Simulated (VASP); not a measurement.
Wanted: the native input for a VASP 6.6.1 run.

* Task: single point
* Functional: r2SCAN
* Potentials or basis: VASP PAW PBE potentials, release 64 (Pb_d, Se)
* Cutoff: 550 eV
* k mesh: 6 × 6 × 6
* Occupations: gaussian, width 0.01 eV
* Spin: no spin polarisation
* Dipole correction: no
* Further INCAR settings: ALGO = Normal; EDIFF = 1e-06; NBANDS = 17

The system is PbSe.

```
CELL_PARAMETERS angstrom
2.89164 2.89164 0.00000
-2.89164 2.89164 0.00000
0.00000 2.89164 2.89164
ATOMIC_POSITIONS crystal
Pb 0.00000 0.00000 0.00000
Se 0.50000 0.50000 0.00000
```

These files were run (other wordings do the same):

POSCAR

```
PbSe
1.0
    2.8916438450      2.8916438450      0.0000000000
   -2.8916438450      2.8916438450      0.0000000000
    0.0000000000      2.8916438450      2.8916438450
Pb Se
1 1
Direct
    0.0000000000      0.0000000000      0.0000000000
    0.5000000000      0.5000000000      0.0000000000
```

INCAR.step1

```
SYSTEM = PbSe
PREC = Accurate ; ENCUT = 550
ISMEAR = 0 ; SIGMA = 0.01
LREAL = .FALSE. ; LASPH = .TRUE.
NELM = 120 ; NBANDS = 17
GGA = PE ; ALGO = Normal
EDIFF = 1E-5 ; LWAVE = .TRUE.
LCHARG = .FALSE. ; GGA_COMPAT = .FALSE.
```

INCAR.step2

```
SYSTEM = PbSe
PREC = Accurate ; ENCUT = 550
EDIFF = 1E-6 ; ISMEAR = 0
SIGMA = 0.01 ; LREAL = .FALSE.
LASPH = .TRUE. ; NELM = 120
ALGO = Normal ; ISIF = 2
LWAVE = .FALSE. ; LCHARG = .FALSE.
METAGGA = R2SCAN ; LMIXTAU = .TRUE.
NBANDS = 17 ; ISTART = 1
GGA_COMPAT = .FALSE.
```

KPOINTS

```
regular mesh
0
G
  6 6 6
  0 0 0
```

Potentials or basis: VASP PAW PBE potentials, release 64 (Pb_d, Se).

The run is started by

```console
$ cat potpaw_PBE.64/Pb_d/POTCAR potpaw_PBE.64/Se/POTCAR > POTCAR
$ cp INCAR.step1 INCAR
$ mpirun -np 1 vasp_std > vasp.out
$ cp INCAR.step2 INCAR
$ mpirun -np 1 vasp_std > vasp.out
```

Results of the run:

```
Pressure               : 15.1 GPa
Band gap on the k mesh : 0.17 eV
```

Caveat: the cell stands under pressure; the PAW data sets were made with another functional, which shifts forces and pressure a little; spin-orbit coupling is left out, which moves the levels of the heavy elements.

It took 40 s on 1 thread of Intel Xeon 8481C, on a shared host, peak memory 0.19 GiB.
